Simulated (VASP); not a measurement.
# ScTe2 (P1) in VASP: single point with PBE

Aim: the single point of ScTe2 with PBE.

Program: VASP 6.6.1. These are calculated values, not measurements. Logs are shortened: lines on timing, memory, paths and dates and some standing lists are left out, and cuts for length are marked.

**1. The cell of the first run**

The typed cell holds 3 atoms: a = 5.066 Å, b = 4.999 Å, c = 5.030 Å, α = 58.49°, β = 59.67°, γ = 59.73°.

**2. Single point, PBE (atoms moved at random and the cell strained at random)**

Input file INCAR:

```
SYSTEM = ScTe2
  PREC = Accurate
  ENCUT = 520
  EDIFF = 1E-7
  ISMEAR = 0
  SIGMA = 0.05
  LREAL = .FALSE.
  LASPH = .TRUE.
  NELM = 80
  ALGO = Normal
  ISIF = 2
  LWAVE = .FALSE.
  LCHARG = .TRUE.
  GGA = PE
  LELF = .TRUE.
  LVHAR = .TRUE.
  NBANDS = 18
```

Input file KPOINTS:

```
regular mesh
0
G
  8 8 8
  0 0 0
```

Input file POSCAR:

```
ScTe2
1.0
   -0.0020892366      3.5896064792      3.5749776514
    3.5615485186      0.0650813495      3.5078070653
    3.5763053006      3.5371926751      0.0503245675
Sc Te
1 2
Direct
    0.0298707020      0.0249429357     -0.0513323891
    0.2586602018      0.2221289836      0.2761232851
    0.7114690962      0.7529280808      0.7752091039
```

Potentials or basis: VASP PAW PBE potentials, release 64 (Sc_sv, Te).

Run with:

```console
$ cat potpaw_PBE.64/Sc_sv/POTCAR potpaw_PBE.64/Te/POTCAR > POTCAR
$ mpirun -np 1 vasp_std > vasp.out
```

OUTCAR:

```text
SYSTEM = ScTe2
   PREC = Accurate
   ENCUT = 520
   EDIFF = 1E-7
   ISMEAR = 0
   LREAL = .FALSE.
   LASPH = .TRUE.
   NELM = 80
   ISIF = 2
   GGA = PE

 ion  position               nearest neighbor table
   1  0.030  0.025  0.949-   2 2.73   3 2.83   3 2.97   2 3.13   3 3.18   2 3.20   2 3.24   3 3.36

   2  0.259  0.222  0.276-   1 2.73   1 3.13   1 3.20   1 3.24   3 3.36   3 3.46   3 3.47   3 3.59
                             3 3.68
   3  0.711  0.753  0.775-   1 2.83   1 2.97   1 3.18   1 3.36   2 3.36   2 3.46   2 3.47   2 3.59
                             2 3.68

  LATTYP: Found a triclinic cell.
 ALAT       =     8.7457951254
 B/A-ratio  =     0.5792654575
 C/A-ratio  =     0.8163893693
 COS(alpha) =     0.0008202365
 COS(beta)  =     0.4105695802
 COS(gamma) =     0.8680699932

  Lattice vectors:

 A1 = (  -3.5804837738,   3.6420202833,   7.0996307353)
 A2 = (  -0.0020892366,   3.5896064792,   3.5749776514)
 A3 = (  -7.1399430558,  -0.0126675454,   0.0168460186)

Analysis of symmetry for initial positions (statically):
=====================================================================
 Subroutine PRICEL returns:
 Original cell was already a primitive cell.

 Routine SETGRP: Setting up the symmetry group for a
 triclinic supercell.

 Subroutine GETGRP returns: Found  1 space group operations
 (whereof  1 operations were pure point group operations)
 out of a pool of  2 trial point group operations.

The static configuration has the point symmetry C_1 .

Analysis of symmetry for dynamics (positions and initial velocities):
=====================================================================
 Subroutine PRICEL returns:
 Original cell was already a primitive cell.

 Routine SETGRP: Setting up the symmetry group for a
 triclinic supercell.

 Subroutine GETGRP returns: Found  1 space group operations
 (whereof  1 operations were pure point group operations)
 out of a pool of  2 trial point group operations.

The dynamic configuration has the point symmetry C_1 .

 Subroutine INISYM returns: Found  1 space group operations
 (whereof  1 operations are pure point group operations),
 and found     1 'primitive' translations

----------------------------------------------------------------------------------------

                                     Primitive cell

  volume of cell :      88.6192

  direct lattice vectors                    reciprocal lattice vectors
    -0.002089237  3.589606479  3.574977651    -0.139975495  0.139538133  0.139531102
     3.561548519  0.065081349  3.507807065     0.140655089 -0.144272560  0.144945123
     3.576305301  3.537192675  0.050324568     0.139461705  0.143758770 -0.144265529

  length of vectors
     5.066137014  4.999357343  5.030330425     0.241935855  0.248208611  0.246837383

  position of ions in fractional coordinates (direct lattice)
     0.029870702  0.024942936  0.948667611
     0.258660202  0.222128984  0.276123285
     0.711469096  0.752928081  0.775209104

  ion indices of the primitive-cell ions
   primitive index   ion index
                 1           1
                 2           2
                 3           3

----------------------------------------------------------------------------------------

 KPOINTS: regular mesh

Automatic generation of k-mesh.
 Grid dimensions read from file:
 generate k-points for:    8    8    8

 Generating k-lattice:

  Cartesian coordinates                     Fractional coordinates (reciprocal lattice)
    -0.017496937  0.017442267  0.017441388     0.125000000  0.000000000  0.000000000
     0.017581886 -0.018034070  0.018118140     0.000000000  0.125000000  0.000000000
     0.017432713  0.017969846 -0.018033191    -0.000000000  0.000000000  0.125000000

  Length of vectors
     0.030241982  0.031026076  0.030854673

  Shift w.r.t. Gamma in fractional coordinates (k-lattice)
     0.000000000  0.000000000  0.000000000

 Subroutine IBZKPT returns following result:
 ===========================================

 Found    260 irreducible k-points:

 Following reciprocal coordinates:
            Coordinates               Weight
  0.000000  0.000000  0.000000      1.000000
  0.125000  0.000000  0.000000      2.000000
  0.250000  0.000000  0.000000      2.000000
  0.375000  0.000000  0.000000      2.000000
  0.500000  0.000000  0.000000      1.000000
  0.000000  0.125000 -0.000000      2.000000
[... 16 lines left out ...]
  0.125000  0.375000 -0.000000      2.000000
  0.250000  0.375000 -0.000000      2.000000
 [... further k-points ...]
   k-points           NKPTS =    260   k-points in BZ     NKDIM =    260   number of bands    NBANDS=     18
   number of dos      NEDOS =    301   number of ions     NIONS =      3
   total plane-waves  NPLWV =  64000
   dimension x,y,z NGX =    40 NGY =   40 NGZ =   40
   dimension x,y,z NGXF=    80 NGYF=   80 NGZF=   80
   ions per type =               1   2
   NGX,Y,Z   is equivalent  to a cutoff of  13.13, 13.30, 13.22 a.u.
   NGXF,Y,Z  is equivalent  to a cutoff of  26.25, 26.60, 26.44 a.u.
 SYSTEM =  ScTe2
   PREC   = accura    normal or accurate (medium, high low for compatibility)
   ISTART =      0    job   : 0-new  1-cont  2-samecut
   ICHARG =      2    charge: 1-file 2-atom 10-const
   ISPIN  =      1    spin polarized calculation?
   LNONCOLLINEAR =      F non collinear calculations
   LSORBIT =      F    spin-orbit coupling
   LASPH  =      T    aspherical Exc in radial PAW
   ENCUT  =  520.0 eV  38.22 Ry    6.18 a.u.   9.42  9.30  9.35*2*pi/ulx,y,z
   NELM   =     80;   NELMIN=  2; NELMDL= -5     # of ELM steps
   EDIFF  = 0.1E-06   stopping-criterion for ELM
   LREAL  =      F    real-space projection
   EDIFFG = 0.1E-05   stopping-criterion for IOM
   NSW    =      0    number of steps for IOM
   IBRION =     -1    ionic relax: 0-MD 1-quasi-New 2-CG
   NFREE  =      0    steps in history (QN), initial steepest desc. (CG)
   ISIF   =      2    stress and relaxation
   ISYM   =      2    0-nonsym 1-usesym 2-fastsym
   POTIM  = 0.5000    time-step for ionic-motion
   TEBEG  =    0.0;   TEEND  =   0.0 temperature during run
   PSTRESS=    0.0 pullay stress
   NELECT =      23.0000    total number of electrons
   NUPDOWN=      -1.0000    fix difference up-down
   EMIN   =  10.00;   EMAX   =-10.00  energy-range for DOS
   EFERMI =   0.00;   METHOD = LEGACY
   ISMEAR =     0;   SIGMA  =   0.05  broadening in eV -4-tet -1-fermi 0-gaus
   EFERMI_NEDOS =   21; number of points for ismear=-14 and -15
   IALGO  =     38    algorithm
   IMIX   =      4    mixing-type and parameters
     AMIX     =   0.40;   BMIX     =  1.00
     AMIX_MAG =   1.60;   BMIX_MAG =  1.00
  volume/ion in A,a.u.               =      29.54       199.34
  Fermi-wavevector in a.u.,A,eV,Ry     =   1.044259  1.973363 14.836836  1.090477
  Thomas-Fermi vector in A             =   2.179004
   LORBIT       =      0    0 simple, 1 ext, 2 COOP (PROOUT), +10 PAW based schemes
   GGA     = PE    functional components
   LHFCALC =     F    Hartree Fock is set to
   AEXX    =    0.0000 exact exchange contribution
   IVDW    =     0    specifies the selected vdW correction
   LEPSILON=     F    determine dielectric tensor
   LRPA    =     F    only Hartree local field effects (RPA)
 non-spin polarized calculation
 Gauss-broadening in eV      SIGMA  =   0.05
  energy-cutoff  :      520.00
  volume of cell :       88.62
 maximum number of plane-waves:      2411
 NGX is ok and might be reduce to    40
   NGX = 19   NGY = 19   NGZ = 19

 number of electron      23.0000000 magnetization

 Free energy of the ion-electron system (eV)
  ---------------------------------------------------
  ext. energy  EPLUGINS =         0.00000000
  ---------------------------------------------------
  free energy    TOTEN  =       -14.59000960 eV

  energy without entropy =      -14.58730690  energy(sigma->0) =      -14.58865825

 E-fermi :   5.5529     XC(G=0):  -9.3398

 val. band max:        5.5410776259   @ k =   0.3750   0.2500   0.5000
 cond. band min:       5.5540476747   @ k =  -0.2500   0.2500   0.1250
 fundamental gap:      0.0129700487
 Fermi energy:         5.5529194136

 k-point     1 :       0.0000    0.0000    0.0000
  band No.  band energies     occupation
      1     -44.2850      2.00000
      2     -22.9448      2.00000
      3     -22.9297      2.00000
      4     -22.8930      2.00000
      5      -6.7515      2.00000
      6      -3.5782      2.00000
[... 10 lines left out ...]
     17       8.9053      0.00000
     18       9.2453      0.00000

 k-point     2 :       0.1250    0.0000    0.0000
  band No.  band energies     occupation
      1     -44.2850      2.00000
      2     -22.9450      2.00000
      3     -22.9299      2.00000
      4     -22.8942      2.00000
      5      -6.6514      2.00000
      6      -3.7489      2.00000
[... 10 lines left out ...]
     17       8.7738      0.00000
     18       9.7456      0.00000

 k-point     3 :       0.2500    0.0000    0.0000
  band No.  band energies     occupation
      1     -44.2849      2.00000
      2     -22.9454      2.00000
      3     -22.9303      2.00000
      4     -22.8972      2.00000
      5      -6.3648      2.00000
      6      -4.1778      2.00000
[... 10 lines left out ...]
     17       8.7906      0.00000
     18      10.4375      0.00000

 k-point     4 :       0.3750    0.0000    0.0000
  band No.  band energies     occupation
      1     -44.2848      2.00000
      2     -22.9459      2.00000
      3     -22.9308      2.00000
      4     -22.9001      2.00000
      5      -5.9375      2.00000
      6      -4.7167      2.00000
[... 375 lines left out ...]
      4     -22.8951      2.00000
      5      -5.9337      2.00000
      6      -4.6913      2.00000
[... 10 lines left out ...]
     17       9.0689      0.00000
     18      10.7686      0.00000

 k-point    23 :       0.1250    0.3750   -0.0000
  band No.  band energies     occupation
      1     -44.2848      2.00000
      2     -22.9501      2.00000
      3     -22.9310      2.00000
      4     -22.8947      2.00000
      5      -6.0112      2.00000
      6      -4.5627      2.00000
[... 10 lines left out ...]
     17       9.0425      0.00000
     18      10.0643      0.00000

 k-point    24 :       0.2500    0.3750   -0.0000
  band No.  band energies     occupation
      1     -44.2848      2.00000
      2     -22.9499      2.00000
      3     -22.9315      2.00000
      4     -22.8953      2.00000
      5      -5.9554      2.00000
      6      -4.5237      2.00000
[... 10 lines left out ...]
     17       9.0288      0.00000
     18       9.6562      0.00000

 [... further k-points ...]

------------------------ aborting loop because EDIFF is reached ----------------------------------------

  FORCE on cell =-STRESS in cart. coord.  units (eV):
  Direction    XX          YY          ZZ          XY          YZ          ZX
  --------------------------------------------------------------------------------------
  -------------------------------------------------------------------------------------
  Total        2.1367792      1.2722580      1.5097763      0.1319623     -0.3130774     -1.5348064
  in kB       38.6315812     23.0015993     27.2957759      2.3857920     -5.6602361    -27.7483026
  external PRESSURE =      29.6429854 kB  Pullay stress =       0.0000000 kB

 VOLUME and BASIS-vectors are now :
 -----------------------------------------------------------------------------
  energy-cutoff  :      520.00
  volume of cell :       88.62
      direct lattice vectors                 reciprocal lattice vectors
    -0.002089237  3.589606479  3.574977651    -0.139975495  0.139538133  0.139531102
     3.561548519  0.065081349  3.507807065     0.140655089 -0.144272560  0.144945123
     3.576305301  3.537192675  0.050324568     0.139461705  0.143758770 -0.144265529

 POSITION                                       TOTAL-FORCE (eV/Angst)
 -----------------------------------------------------------------------------------
      3.48150      3.46447      0.24202         0.859750      0.266316     -1.144091
      1.77808      1.91965      1.71779        -0.534390     -0.867204      0.501108
      5.45249      5.34496      5.22362        -0.325359      0.600888      0.642982
 -----------------------------------------------------------------------------------
    total drift:                               -0.000130      0.000151      0.000070

  FREE ENERGIE OF THE ION-ELECTRON SYSTEM (eV)
  ---------------------------------------------------
  free  energy   TOTEN  =       -14.5900096023 eV

  energy  without entropy=      -14.5873069019  energy(sigma->0) =      -14.58865825
```

It took 3.3 min on 1 thread of Intel Xeon 6975P-C (Granite Rapids), shared host; peak memory 0.55 GiB.

What came out:

```
Free energy   : -14.5900 eV
Pressure      : 3.0 GPa
Largest force : 1.456 eV/Å
```

Forces in eV/Å, atoms in the order of the input:
```
Sc   0.860  0.266 -1.144
Te  -0.534 -0.867  0.501
Te  -0.325  0.601  0.643
```

Stress tensor (GPa, compression positive):
```
 3.86  0.24 -2.77
 0.24  2.30 -0.57
-2.77 -0.57  2.73
```

Caveat: the cell differs from its parent crystal (atoms moved at random and the cell strained at random); spin-orbit coupling is left out, which moves the levels of the heavy elements; forces of over 1 eV/Å act on the atoms, so gaps and moduli don't describe the material at rest.
